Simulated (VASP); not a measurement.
# TiO2 (Pbcn) in VASP: single point with r2SCAN

Aim: the single point of TiO2 with r2SCAN.

All numbers are computed with VASP 6.6.1; they aren't measurements. Logs are shortened: lines on timing, memory, paths and dates and some standing lists are left out, and cuts for length are marked.

### Step 1. The cell of the first run

The structure is orthorhombic, space group Pbcn (No. 60). The conventional cell has a = 4.515 Å, b = 5.497 Å, c = 4.939 Å, α = 90.00°, β = 90.00°, γ = 90.00°. Within 2.5 Å of Ti (site symmetry 2) lie 6 O at 1.89 to 2.05 Å. O (site symmetry 1) has 3 Ti at 1.89 to 2.05 Å and 2 O at 2.51 to 2.52 Å within 2.6 Å.

### Step 2. Single point, r2SCAN, collinear spin

The input, POSCAR:

```
TiO2
1.0
    4.5150000000      0.0000000000      0.0000000000
    0.0000000000      5.4970000000      0.0000000000
    0.0000000000      0.0000000000      4.9390000000
Ti O
4 8
Direct
    0.0000000000      0.1710000000      0.2500000000
    0.5000000000      0.3290000000      0.7500000000
    0.0000000000      0.8290000000      0.7500000000
    0.5000000000      0.6710000000      0.2500000000
    0.2860000000      0.3760000000      0.4120000000
    0.2140000000      0.1240000000      0.9120000000
    0.7860000000      0.1240000000      0.5880000000
    0.7140000000      0.3760000000      0.0880000000
    0.7140000000      0.6240000000      0.5880000000
    0.7860000000      0.8760000000      0.0880000000
    0.2140000000      0.8760000000      0.4120000000
    0.2860000000      0.6240000000      0.9120000000
```

The input, INCAR.step1:

```
PREC = Accurate
ENCUT = 520
ISMEAR = 0
SIGMA = 0.1
LREAL = False
LASPH = True
NELM = 150
ISPIN = 2
MAGMOM = 1 1 1 1 0 0 0 0 0 0 0 0
LMAXMIX = 4
NBANDS = 64
GGA = PE
ALGO = Normal
EDIFF = 1E-4
LWAVE = True
LCHARG = False
KPAR = 4
```

The input, INCAR.step2:

```
PREC = Accurate
ENCUT = 520
EDIFF = 1E-6
ISMEAR = 0
SIGMA = 0.1
LREAL = False
LASPH = True
NELM = 150
ALGO = Normal
ISIF = 2
LWAVE = False
LCHARG = True
ISPIN = 2
MAGMOM = 1 1 1 1 0 0 0 0 0 0 0 0
LORBIT = 11
LMAXMIX = 4
METAGGA = R2SCAN
LMIXTAU = True
LVHAR = True
NBANDS = 64
ISTART = 1
KPAR = 4
```

The input, KPOINTS:

```
Automatic mesh
0
Gamma
  4 4 4
```

Potentials or basis: VASP PAW PBE potentials, release 64 (Ti_sv, O).

Run with:

```bash
> cat potpaw_PBE.64/Ti_sv/POTCAR potpaw_PBE.64/O/POTCAR > POTCAR
> cp INCAR.step1 INCAR
> mpirun -np 4 vasp_std > vasp.out
> cp INCAR.step2 INCAR
> mpirun -np 4 vasp_std > vasp.out
```

OUTCAR:

```text
PREC = Accurate
   ENCUT = 520
   EDIFF = 1E-6
   ISMEAR = 0
   LREAL = False
   LASPH = True
   NELM = 150
   ISIF = 2
   ISPIN = 2
   LORBIT = 11
   METAGGA = R2SCAN
   ISTART = 1

 ion  position               nearest neighbor table
   1  0.000  0.171  0.250-   5 1.89   8 1.89   7 1.95   6 1.95  10 2.05  11 2.05
   2  0.500  0.329  0.750-   6 1.89   7 1.89   5 1.95   8 1.95   9 2.05  12 2.05
   3  0.000  0.829  0.750-   9 1.89  12 1.89  11 1.95  10 1.95   6 2.05   7 2.05
   4  0.500  0.671  0.250-  10 1.89  11 1.89   9 1.95  12 1.95   5 2.05   8 2.05
   5  0.286  0.376  0.412-   1 1.89   2 1.95   4 2.05
   6  0.214  0.124  0.912-   2 1.89   1 1.95   3 2.05
   7  0.786  0.124  0.588-   2 1.89   1 1.95   3 2.05
   8  0.714  0.376  0.088-   1 1.89   2 1.95   4 2.05
   9  0.714  0.624  0.588-   3 1.89   4 1.95   2 2.05
  10  0.786  0.876  0.088-   4 1.89   3 1.95   1 2.05
  11  0.214  0.876  0.412-   4 1.89   3 1.95   1 2.05
  12  0.286  0.624  0.912-   3 1.89   4 1.95   2 2.05

  LATTYP: Found a simple orthorhombic cell.
 ALAT       =     4.5150000000
 B/A-ratio  =     1.0939091916
 C/A-ratio  =     1.2174972315

  Lattice vectors:

 A1 = (  -4.5150000000,   0.0000000000,   0.0000000000)
 A2 = (   0.0000000000,   0.0000000000,   4.9390000000)
 A3 = (   0.0000000000,   5.4970000000,   0.0000000000)

Analysis of symmetry for initial positions (statically):
=====================================================================
 Subroutine PRICEL returns:
 Original cell was already a primitive cell.

 Routine SETGRP: Setting up the symmetry group for a
 simple orthorhombic supercell.

 Subroutine GETGRP returns: Found  8 space group operations
 (whereof  2 operations were pure point group operations)
 out of a pool of  8 trial point group operations.

The static configuration has the point symmetry S_2 .
 The point group associated with its full space group is D_2h.

Analysis of symmetry for dynamics (positions and initial velocities):
=====================================================================
 Subroutine PRICEL returns:
 Original cell was already a primitive cell.

 Routine SETGRP: Setting up the symmetry group for a
 simple orthorhombic supercell.

 Subroutine GETGRP returns: Found  8 space group operations
 (whereof  2 operations were pure point group operations)
 out of a pool of  8 trial point group operations.

The dynamic configuration has the point symmetry S_2 .
 The point group associated with its full space group is D_2h.

Analysis of structural, dynamic, and magnetic symmetry:
=====================================================================
 Subroutine PRICEL returns:
 Original cell was already a primitive cell.

 Routine SETGRP: Setting up the symmetry group for a
 simple orthorhombic supercell.

 Subroutine GETGRP returns: Found  8 space group operations
 (whereof  2 operations were pure point group operations)
 out of a pool of  8 trial point group operations.

The overall configuration has the point symmetry S_2 .
 The point group associated with its full space group is D_2h.

 Subroutine INISYM returns: Found  8 space group operations
 (whereof  2 operations are pure point group operations),
 and found     1 'primitive' translations

----------------------------------------------------------------------------------------

                                     Primitive cell

  volume of cell :     122.5808

  direct lattice vectors                    reciprocal lattice vectors
     4.515000000  0.000000000  0.000000000     0.221483942  0.000000000  0.000000000
     0.000000000  5.497000000  0.000000000     0.000000000  0.181917409  0.000000000
     0.000000000  0.000000000  4.939000000     0.000000000  0.000000000  0.202470136

  length of vectors
     4.515000000  5.497000000  4.939000000     0.221483942  0.181917409  0.202470136

  position of ions in fractional coordinates (direct lattice)
     0.000000000  0.171000000  0.250000000
     0.500000000  0.329000000  0.750000000
     0.000000000  0.829000000  0.750000000
     0.500000000  0.671000000  0.250000000
     0.286000000  0.376000000  0.412000000
[... 93 lines left out ...]
   NELM   =    150;   NELMIN=  2; NELMDL=  0     # of ELM steps
   EDIFF  = 0.1E-05   stopping-criterion for ELM
   LREAL  =      F    real-space projection
   EDIFFG = 0.1E-04   stopping-criterion for IOM
   NSW    =      0    number of steps for IOM
   IBRION =     -1    ionic relax: 0-MD 1-quasi-New 2-CG
   NFREE  =      0    steps in history (QN), initial steepest desc. (CG)
   ISIF   =      2    stress and relaxation
   ISYM   =      2    0-nonsym 1-usesym 2-fastsym
   POTIM  = 0.5000    time-step for ionic-motion
   TEBEG  =    0.0;   TEEND  =   0.0 temperature during run
   PSTRESS=    0.0 pullay stress
   NELECT =      96.0000    total number of electrons
   NUPDOWN=      -1.0000    fix difference up-down
   EMIN   =  10.00;   EMAX   =-10.00  energy-range for DOS
   EFERMI =   0.00;   METHOD = LEGACY
   ISMEAR =     0;   SIGMA  =   0.10  broadening in eV -4-tet -1-fermi 0-gaus
   EFERMI_NEDOS =   21; number of points for ismear=-14 and -15
   IALGO  =     38    algorithm
   IMIX   =      4    mixing-type and parameters
     AMIX     =   0.40;   BMIX     =  1.00
     AMIX_MAG =   1.60;   BMIX_MAG =  1.00
  volume/ion in A,a.u.               =      10.22        68.93
  Fermi-wavevector in a.u.,A,eV,Ry     =   1.509006  2.851609 30.981829  2.277100
  Thomas-Fermi vector in A             =   2.619386
   LORBIT       =     11    0 simple, 1 ext, 2 COOP (PROOUT), +10 PAW based schemes
   METAGGA = R2SCAN    functional components
   LHFCALC =     F    Hartree Fock is set to
   AEXX    =    0.0000 exact exchange contribution
   IVDW    =     0    specifies the selected vdW correction
   LEPSILON=     F    determine dielectric tensor
   LRPA    =     F    only Hartree local field effects (RPA)
 spin polarized calculation
 Gauss-broadening in eV      SIGMA  =   0.10
  energy-cutoff  :      520.00
  volume of cell :      122.58
 maximum number of plane-waves:      3320
 NGX is ok and might be reduce to    36

 number of electron      95.9999962 magnetization       0.0000000

 number of electron      95.9999962 magnetization      -0.0000000

 Free energy of the ion-electron system (eV)
  ---------------------------------------------------
  ext. energy  EPLUGINS =         0.00000000
  ---------------------------------------------------
  free energy    TOTEN  =      -139.42817196 eV

  energy without entropy =     -139.42817196  energy(sigma->0) =     -139.42817196

 E-fermi :   5.0171     XC(G=0): -12.2792

 val. band max:        4.5470435922   @ k =   0.0000   0.0000   0.0000
 cond. band min:       7.3917684454   @ k =   0.0000   0.0000   0.0000
 fundamental gap:      2.8447248533
 Fermi energy:         5.0170964666

 spin component 1

 k-point     1 :       0.0000    0.0000    0.0000
  band No.  band energies     occupation
      1     -54.2409      1.00000
      2     -54.2175      1.00000
      3     -54.2084      1.00000
      4     -54.2036      1.00000
      5     -29.6492      1.00000
      6     -29.5604      1.00000
[... 1501 lines left out ...]
     59       8.8300      0.00000
     60       8.8300      0.00000

 [... further k-points ...]

 spin component 2

 k-point     1 :       0.0000    0.0000    0.0000
  band No.  band energies     occupation
      1     -54.2409      1.00000
      2     -54.2175      1.00000
      3     -54.2085      1.00000
      4     -54.2036      1.00000
      5     -29.6492      1.00000
      6     -29.5604      1.00000
[... 1501 lines left out ...]
     59       8.8300      0.00000
     60       8.8300      0.00000

 [... further k-points ...]

 [bands above 60 left out]

------------------------ aborting loop because EDIFF is reached ----------------------------------------

  FORCE on cell =-STRESS in cart. coord.  units (eV):
  Direction    XX          YY          ZZ          XY          YZ          ZX
  --------------------------------------------------------------------------------------
  -------------------------------------------------------------------------------------
  Total        4.1865460      0.9050897      1.2866055      0.0000000      0.0000000     -0.0000000
  in kB       54.7197284     11.8298619     16.8164166      0.0000000      0.0000000     -0.0000000
  external PRESSURE =      27.7886690 kB  Pullay stress =       0.0000000 kB

 VOLUME and BASIS-vectors are now :
 -----------------------------------------------------------------------------
  energy-cutoff  :      520.00
  volume of cell :      122.58
      direct lattice vectors                 reciprocal lattice vectors
     4.515000000  0.000000000  0.000000000     0.221483942  0.000000000  0.000000000
     0.000000000  5.497000000  0.000000000     0.000000000  0.181917409  0.000000000
     0.000000000  0.000000000  4.939000000     0.000000000  0.000000000  0.202470136

 POSITION                                       TOTAL-FORCE (eV/Angst)
 -----------------------------------------------------------------------------------
      0.00000      0.93999      1.23475        -0.000000     -0.021190     -0.000000
      2.25750      1.80851      3.70425        -0.000000      0.021190     -0.000000
      0.00000      4.55701      3.70425        -0.000000      0.021190     -0.000000
      2.25750      3.68849      1.23475        -0.000000     -0.021190     -0.000000
      1.29129      2.06687      2.03487        -0.690569     -0.024476      0.132126
      0.96621      0.68163      4.50437         0.690569      0.024476      0.132126
      3.54879      0.68163      2.90413        -0.690569      0.024476     -0.132126
      3.22371      2.06687      0.43463         0.690569     -0.024476     -0.132126
      3.22371      3.43013      2.90413         0.690569      0.024476     -0.132126
      3.54879      4.81537      0.43463        -0.690569     -0.024476     -0.132126
      0.96621      4.81537      2.03487         0.690569     -0.024476      0.132126
      1.29129      3.43013      4.50437        -0.690569      0.024476      0.132126
 -----------------------------------------------------------------------------------
    total drift:                               -0.000000     -0.000000      0.000000

  FREE ENERGIE OF THE ION-ELECTRON SYSTEM (eV)
  ---------------------------------------------------
  free  energy   TOTEN  =      -139.4281719573 eV

  energy  without entropy=     -139.4281719573  energy(sigma->0) =     -139.42817196

 total charge

# of ion       s       p       d       tot
------------------------------------------
    1        2.221   6.295   1.674  10.190
    2        2.221   6.295   1.674  10.190
    3        2.221   6.295   1.674  10.190
    4        2.221   6.295   1.674  10.190
    5        1.578   3.536   0.000   5.114
    6        1.578   3.536   0.000   5.114
    7        1.578   3.536   0.000   5.114
    8        1.578   3.536   0.000   5.114
    9        1.578   3.536   0.000   5.114
   10        1.578   3.536   0.000   5.114
   11        1.578   3.536   0.000   5.114
   12        1.578   3.536   0.000   5.114
--------------------------------------------------
tot         21.510  53.468   6.696  81.674

 magnetization (x)

# of ion       s       p       d       tot
------------------------------------------
    1       -0.000  -0.000  -0.000  -0.000
    2       -0.000  -0.000  -0.000  -0.000
    3       -0.000  -0.000  -0.000  -0.000
    4       -0.000  -0.000  -0.000  -0.000
    5       -0.000   0.000   0.000   0.000
    6       -0.000   0.000   0.000   0.000
    7       -0.000   0.000   0.000   0.000
    8       -0.000   0.000   0.000   0.000
    9       -0.000   0.000   0.000   0.000
   10       -0.000   0.000   0.000   0.000
   11       -0.000   0.000   0.000   0.000
   12       -0.000   0.000   0.000   0.000
--------------------------------------------------
tot         -0.000   0.000  -0.000  -0.000
```

It took 6.5 min on 4 MPI ranks of Intel Xeon Platinum 8259CL at 2.50GHz (Skylake/Cascade Lake), shared host; peak memory 0.48 GiB.

What came out:

- Free energy: -139.4282 eV
- Pressure: 2.8 GPa
- Largest force: 0.704 eV/Å
- Band gap on the k mesh: 2.84 eV
- Net moment: 0.00 μB per cell
- Valence electrons inside the program's atomic spheres: Ti 10.19; O 5.11

Forces on the atoms (eV/Å):
```
Ti   0.000 -0.021  0.000
Ti   0.000  0.021  0.000
Ti   0.000  0.021  0.000
Ti   0.000 -0.021  0.000
O   -0.691 -0.024  0.132
O    0.691  0.024  0.132
O   -0.691  0.024 -0.132
O    0.691 -0.024 -0.132
O    0.691  0.024 -0.132
O   -0.691 -0.024 -0.132
O    0.691 -0.024  0.132
O   -0.691  0.024  0.132
```

Caveat: the PAW data sets were made with another functional, which shifts forces and pressure a little. r2SCAN opens gaps a little over a GGA but as a rule still falls short of measured ones.
